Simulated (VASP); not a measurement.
A run of VASP 6.6.1 is set up as follows.

The input INCAR:

```
SYSTEM = AgBr
PREC     = Accurate       ! precision mode
ENCUT    = 550            ! plane-wave cutoff, eV
EDIFF    = 1E-8           ! SCF threshold, eV
ISMEAR   = 0              ! smearing method
SIGMA    = 0.01           ! smearing width, eV
LREAL    = .False.        ! projectors in reciprocal space
LASPH    = .True.         ! aspherical terms in the spheres
NELM     = 120            ! most SCF steps
ALGO     = Normal         ! electronic algorithm
ISIF     = 2              ! what is computed and relaxed
LWAVE    = .False.        ! write WAVECAR
LCHARG   = .True.         ! write CHGCAR
METAGGA  = R2SCAN         ! meta-GGA
LMIXTAU  = .True.       
NBANDS   = 16             ! bands
IBRION   = 6              ! ionic algorithm
NFREE    = 2            
POTIM    = 0.015          ! step
NSW      = 1              ! ionic steps
GGA_COMPAT= .False.
```

KPOINTS

```
Automatic mesh
0
Gamma
  8 8 8
  0 0 0
```

File POSCAR:

```
AgBr
1.0
    2.7087576270      2.7087576270      0.0000000000
   -2.7087576270      2.7087576270      0.0000000000
    0.0000000000      2.7087576270      2.7087576270
Ag Br
1 1
Direct
    0.0000000000      0.0000000000      0.0000000000
    0.5000000000      0.5000000000      0.0000000000
```

Potentials or basis: VASP PAW PBE potentials, release 64 (Ag, Br).

Command:

```sh
$ cat potpaw_PBE.64/Ag/POTCAR potpaw_PBE.64/Br/POTCAR > POTCAR
$ mpirun -np 1 vasp_std > vasp.out
```

Task: What does it give for the highest phonon frequency at Γ, LO-TO splitting left out?

Result: 148 cm⁻¹.

Phonon frequencies in cm⁻¹ (negative: imaginary):
```
              q point        frequencies
(0.000, 0.000, 0.000)  0 0 0 148 148 148
```

Caveat: the cell stands under pressure or tension, which shifts response properties.

Time and hardware: the r2SCAN phonon run behind this took 11 min of wall time on one MPI rank of Intel Xeon Platinum 8375C (Ice Lake). The host was shared, so the time is rough.
